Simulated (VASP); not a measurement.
# Ti9S in VASP: further runs

The runs below take Ti9S through single point, with PBE.

Program: VASP 6.6.1. These are calculated values, not measurements. Logs are shortened: lines on timing, memory, paths and dates and some standing lists are left out, and cuts for length are marked.

### Step 1. The cell of the first run

The cell holds a slab with vacuum, 10 atoms: a = 2.832 Å, b = 7.932 Å, c = 19.927 Å, α = 90.00°, β = 90.00°, γ = 90.00°.

### Step 2. Single point, PBE

INCAR

```
SYSTEM = Ti9S
PREC = Accurate
ENCUT = 520
EDIFF = 1E-7
ISMEAR = 0
SIGMA = 0.1
LREAL = .FALSE.
LASPH = .TRUE.
NELM = 100
ALGO = Normal
ISIF = 2
LWAVE = .FALSE.
LCHARG = .FALSE.
LDIPOL = .TRUE.
IDIPOL = 3
DIPOL = 0.5 0.5 0.333
GGA = PE
NBANDS = 68
```

KPOINTS

```
Automatic mesh
0
G
  9 4 1
  0 0 0
```

POSCAR

```
Ti9S
1.0
    2.8319727881      0.0000000000      0.0000000000
    0.0000000000      7.9316622551      0.0000000000
    0.0000000000      0.0000000000     19.9268841162
Ti S
9 1
Direct
    0.0000000000      0.5000000000      0.2007338416
    0.5000000000      0.1666666667      0.2007338416
    0.5000000000      0.8333333333      0.2007338416
    0.0000000000      0.0000000000      0.3122110455
    0.5000000000      0.6684928875      0.3108725352
    0.5000000000      0.3315071125      0.3108725352
    0.0000000000      0.5000000000      0.4177589340
    0.5000000000      0.1666364294      0.4228902054
    0.5000000000      0.8333635706      0.4228902054
    0.5000000000      0.1666364294      0.5342610804
```

Potentials or basis: VASP PAW PBE potentials, release 64 (Ti_sv, S).

Launch:

```console
$ cat potpaw_PBE.64/Ti_sv/POTCAR potpaw_PBE.64/S/POTCAR > POTCAR
$ mpirun -np 1 vasp_std > vasp.out
```

OUTCAR:

```text
SYSTEM = Ti9S
   PREC = Accurate
   ENCUT = 520
   EDIFF = 1E-7
   ISMEAR = 0
   LREAL = .FALSE.
   LASPH = .TRUE.
   NELM = 100
   ISIF = 2
   GGA = PE

 ion  position               nearest neighbor table
   1  0.000  0.500  0.201-
   2  0.500  0.167  0.201-   6 2.55   3 2.64
   3  0.500  0.833  0.201-   5 2.55   2 2.64
   4  0.000  0.000  0.312-
   5  0.500  0.668  0.311-   3 2.55   9 2.59   6 2.67   7 2.89   7 2.89
   6  0.500  0.332  0.311-   2 2.55   8 2.59   5 2.67   7 2.89   7 2.89
   7  0.000  0.500  0.418-   5 2.89   6 2.89   5 2.89   6 2.89
   8  0.500  0.167  0.423-  10 2.22   6 2.59   9 2.64
   9  0.500  0.833  0.423-   5 2.59   8 2.64
  10  0.500  0.167  0.534-   8 2.22

  LATTYP: Found a simple orthorhombic cell.
 ALAT       =     2.8319727881
 B/A-ratio  =     2.8007551091
 C/A-ratio  =     7.0363967479

  Lattice vectors:

 A1 = (   2.8319727881,   0.0000000000,   0.0000000000)
 A2 = (   0.0000000000,   7.9316622551,   0.0000000000)
 A3 = (   0.0000000000,   0.0000000000,  19.9268841162)

Analysis of symmetry for initial positions (statically):
=====================================================================
 Subroutine PRICEL returns:
 Original cell was already a primitive cell.

 Routine SETGRP: Setting up the symmetry group for a
 simple orthorhombic supercell.

 Subroutine GETGRP returns: Found  2 space group operations
 (whereof  2 operations were pure point group operations)
 out of a pool of  8 trial point group operations.

The static configuration has the point symmetry C_1h.

Analysis of symmetry for dynamics (positions and initial velocities):
=====================================================================
 Subroutine PRICEL returns:
 Original cell was already a primitive cell.

 Routine SETGRP: Setting up the symmetry group for a
 simple orthorhombic supercell.

 Subroutine GETGRP returns: Found  2 space group operations
 (whereof  2 operations were pure point group operations)
 out of a pool of  8 trial point group operations.

The dynamic configuration has the point symmetry C_1h.

 Subroutine INISYM returns: Found  2 space group operations
 (whereof  2 operations are pure point group operations),
 and found     1 'primitive' translations

----------------------------------------------------------------------------------------

                                     Primitive cell

  volume of cell :     447.6027

  direct lattice vectors                    reciprocal lattice vectors
     2.831972788  0.000000000  0.000000000     0.353110738  0.000000000  0.000000000
     0.000000000  7.931662255  0.000000000     0.000000000  0.126076977  0.000000000
     0.000000000  0.000000000 19.926884116     0.000000000  0.000000000  0.050183460

  length of vectors
     2.831972788  7.931662255 19.926884116     0.353110738  0.126076977  0.050183460

  position of ions in fractional coordinates (direct lattice)
     0.000000000  0.500000000  0.200733842
     0.500000000  0.166666667  0.200733842
     0.500000000  0.833333333  0.200733842
     0.000000000  0.000000000  0.312211045
     0.500000000  0.668492888  0.310872535
     0.500000000  0.331507112  0.310872535
     0.000000000  0.500000000  0.417758934
     0.500000000  0.166636429  0.422890205
     0.500000000  0.833363571  0.422890205
     0.500000000  0.166636429  0.534261080

  ion indices of the primitive-cell ions
   primitive index   ion index
                 1           1
                 2           2
                 3           3
                 4           4
                 5           5
                 6           6
                 7           7
                 8           8
                 9           9
                10          10

----------------------------------------------------------------------------------------

 KPOINTS: Automatic mesh

Automatic generation of k-mesh.
 Grid dimensions read from file:
 generate k-points for:    9    4    1

 Generating k-lattice:

  Cartesian coordinates                     Fractional coordinates (reciprocal lattice)
     0.039234526  0.000000000  0.000000000     0.111111111  0.000000000  0.000000000
     0.000000000  0.031519244  0.000000000     0.000000000  0.250000000  0.000000000
     0.000000000  0.000000000  0.050183460     0.000000000  0.000000000  1.000000000

  Length of vectors
     0.039234526  0.031519244  0.050183460

  Shift w.r.t. Gamma in fractional coordinates (k-lattice)
     0.000000000  0.000000000  0.000000000

 Subroutine IBZKPT returns following result:
 ===========================================

 Found     15 irreducible k-points:

 Following reciprocal coordinates:
            Coordinates               Weight
  0.000000  0.000000  0.000000      1.000000
  0.111111  0.000000  0.000000      2.000000
  0.222222  0.000000  0.000000      2.000000
  0.333333  0.000000  0.000000      2.000000
  0.444444  0.000000  0.000000      2.000000
  0.000000  0.250000  0.000000      2.000000
  0.111111  0.250000  0.000000      4.000000
  0.222222  0.250000  0.000000      4.000000
  0.333333  0.250000  0.000000      4.000000
  0.444444  0.250000  0.000000      4.000000
  0.000000  0.500000  0.000000      1.000000
  0.111111  0.500000  0.000000      2.000000
  0.222222  0.500000  0.000000      2.000000
  0.333333  0.500000  0.000000      2.000000
  0.444444  0.500000  0.000000      2.000000
   k-points           NKPTS =     15   k-points in BZ     NKDIM =     15   number of bands    NBANDS=     68
   number of dos      NEDOS =    301   number of ions     NIONS =     10
   total plane-waves  NPLWV = 216000
   dimension x,y,z NGX =    24 NGY =   60 NGZ =  150
   dimension x,y,z NGXF=    48 NGYF=  120 NGZF=  300
   ions per type =               9   1
   NGX,Y,Z   is equivalent  to a cutoff of  14.09, 12.58, 12.51 a.u.
   NGXF,Y,Z  is equivalent  to a cutoff of  28.18, 25.15, 25.03 a.u.
 SYSTEM =  Ti9S
   PREC   = accura    normal or accurate (medium, high low for compatibility)
   ISTART =      0    job   : 0-new  1-cont  2-samecut
   ICHARG =      2    charge: 1-file 2-atom 10-const
   ISPIN  =      1    spin polarized calculation?
   LNONCOLLINEAR =      F non collinear calculations
   LSORBIT =      F    spin-orbit coupling
   LASPH  =      T    aspherical Exc in radial PAW
   ENCUT  =  520.0 eV  38.22 Ry    6.18 a.u.   5.27 14.75 37.05*2*pi/ulx,y,z
   NELM   =    100;   NELMIN=  2; NELMDL= -5     # of ELM steps
   EDIFF  = 0.1E-06   stopping-criterion for ELM
   LREAL  =      F    real-space projection
   EDIFFG = 0.1E-05   stopping-criterion for IOM
   NSW    =      0    number of steps for IOM
   IBRION =     -1    ionic relax: 0-MD 1-quasi-New 2-CG
   NFREE  =      0    steps in history (QN), initial steepest desc. (CG)
   ISIF   =      2    stress and relaxation
   ISYM   =      2    0-nonsym 1-usesym 2-fastsym
   POTIM  = 0.5000    time-step for ionic-motion
   TEBEG  =    0.0;   TEEND  =   0.0 temperature during run
   PSTRESS=    0.0 pullay stress
   NELECT =     114.0000    total number of electrons
   NUPDOWN=      -1.0000    fix difference up-down
   EMIN   =  10.00;   EMAX   =-10.00  energy-range for DOS
   EFERMI =   0.00;   METHOD = LEGACY
   ISMEAR =     0;   SIGMA  =   0.10  broadening in eV -4-tet -1-fermi 0-gaus
   EFERMI_NEDOS =   21; number of points for ismear=-14 and -15
   IALGO  =     38    algorithm
   IMIX   =      4    mixing-type and parameters
     AMIX     =   0.40;   BMIX     =  1.00
     AMIX_MAG =   1.60;   BMIX_MAG =  1.00
  volume/ion in A,a.u.               =      44.76       302.06
  Fermi-wavevector in a.u.,A,eV,Ry     =   1.037717  1.961001 14.651520  1.076856
  Thomas-Fermi vector in A             =   2.172168
   LORBIT       =      0    0 simple, 1 ext, 2 COOP (PROOUT), +10 PAW based schemes
   GGA     = PE    functional components
   LHFCALC =     F    Hartree Fock is set to
   AEXX    =    0.0000 exact exchange contribution
   IVDW    =     0    specifies the selected vdW correction
   LEPSILON=     F    determine dielectric tensor
   LRPA    =     F    only Hartree local field effects (RPA)
 non-spin polarized calculation
 Gauss-broadening in eV      SIGMA  =   0.10
  energy-cutoff  :      520.00
  volume of cell :      447.60
 maximum number of plane-waves:     12087
 NGX is ok and might be reduce to    24

 dipolmoment           0.000000      0.000000     -0.021965 electrons x Angstroem

 number of electron     113.9999964 magnetization

 dipolmoment           0.000000      0.000000      0.083469 electrons x Angstroem

 Free energy of the ion-electron system (eV)
  ---------------------------------------------------
  ext. energy  EPLUGINS =         0.00000000
  ---------------------------------------------------
  free energy    TOTEN  =       -70.26573244 eV

  energy without entropy =      -70.20338828  energy(sigma->0) =      -70.23456036

 E-fermi :   0.4253     XC(G=0):  -5.3426

 val. band max:        0.4107108151   @ k =   0.2222   0.5000   0.0000
 cond. band min:       0.4311463537   @ k =   0.0000   0.2500   0.0000
 fundamental gap:      0.0204355386
 Fermi energy:         0.4253205679

 k-point     1 :       0.0000    0.0000    0.0000
  band No.  band energies     occupation
      1     -56.6871      2.00000
      2     -56.6049      2.00000
      3     -56.4327      2.00000
      4     -56.3126      2.00000
      5     -56.2482      2.00000
      6     -56.2186      2.00000
[... 60 lines left out ...]
     67       1.5897      0.00000
     68       1.6367      0.00000
[... 992 lines left out ...]
     67       1.6631      0.00000
     68       1.7141      0.00000

------------------------ aborting loop because EDIFF is reached ----------------------------------------

 vacuum level on the upper side and lower side of the slab       (xc-potential included)         0.254        -0.447

  FORCE on cell =-STRESS in cart. coord.  units (eV):
  Direction    XX          YY          ZZ          XY          YZ          ZX
  --------------------------------------------------------------------------------------
  -------------------------------------------------------------------------------------
  Total       -4.5168094     -0.9619458      1.1246003      0.0000000     -0.0133924      0.0000000
  in kB      -16.1677530     -3.4432495      4.0254652      0.0000000     -0.0479377      0.0000000
  external PRESSURE =      -5.1951791 kB  Pullay stress =       0.0000000 kB

 VOLUME and BASIS-vectors are now :
 -----------------------------------------------------------------------------
  energy-cutoff  :      520.00
  volume of cell :      447.60
      direct lattice vectors                 reciprocal lattice vectors
     2.831972788  0.000000000  0.000000000     0.353110738  0.000000000  0.000000000
     0.000000000  7.931662255  0.000000000     0.000000000  0.126076977  0.000000000
     0.000000000  0.000000000 19.926884116     0.000000000  0.000000000  0.050183460

 POSITION                                       TOTAL-FORCE (eV/Angst)
 -----------------------------------------------------------------------------------
      0.00000      3.96583      4.00000         0.000000     -0.003243      0.249132
      1.41599      1.32194      4.00000         0.000000      0.007340     -0.019145
      1.41599      6.60972      4.00000         0.000000     -0.033672     -0.085074
      0.00000      0.00000      6.22139         0.000000     -0.280726     -0.329611
      1.41599      5.30226      6.19472         0.000000     -0.178893     -0.235643
      1.41599      2.62940      6.19472         0.000000      0.296314     -0.263975
      0.00000      3.96583      8.32463         0.000000      0.143291      0.092649
      1.41599      1.32170      8.42688         0.000000      0.441904      0.202403
      1.41599      6.60996      8.42688         0.000000     -0.172988      0.393291
      1.41599      1.32170     10.64616         0.000000     -0.219328     -0.004027
 -----------------------------------------------------------------------------------
    total drift:                                0.000000     -0.000038      0.001155

  FREE ENERGIE OF THE ION-ELECTRON SYSTEM (eV)
  ---------------------------------------------------
  free  energy   TOTEN  =       -70.2657324378 eV

  energy  without entropy=      -70.2033882831  energy(sigma->0) =      -70.23456036

 vacuum level on the upper side and lower side of the slab         5.366         4.659
```

It took 44 min on 1 thread of AMD EPYC 7R13, shared host; peak memory 0.67 GiB.

What came out:

```
Free energy            : -70.2657 eV
Largest force          : 0.486 eV/Å
Band gap on the k mesh : zero (bands 57 and 58 overlap by 0.26 eV)
```

Forces on the atoms (eV/Å):
```
Ti   0.000 -0.003  0.249
Ti   0.000  0.007 -0.019
Ti   0.000 -0.034 -0.085
Ti   0.000 -0.281 -0.330
Ti   0.000 -0.179 -0.236
Ti   0.000  0.296 -0.264
Ti   0.000  0.143  0.093
Ti   0.000  0.442  0.202
Ti   0.000 -0.173  0.393
S    0.000 -0.219 -0.004
```

Levels at points of the mesh, in eV from the Fermi level:
```tsv
k point	band 54	band 55	band 56	band 57	band 58	band 59	band 60	band 61
(0.00, 0.00, 0.00)	-0.37	-0.23	-0.21	-0.10	-0.05	0.10	0.27	0.35
(0.00, 0.50, 0.00)	-0.35	-0.28	-0.05	0.10	0.19	0.26	0.35	0.46
```

(Continued in part 2 of 2.)

The gap in the log of VASP goes by the Fermi energy; the results here count the filled bands.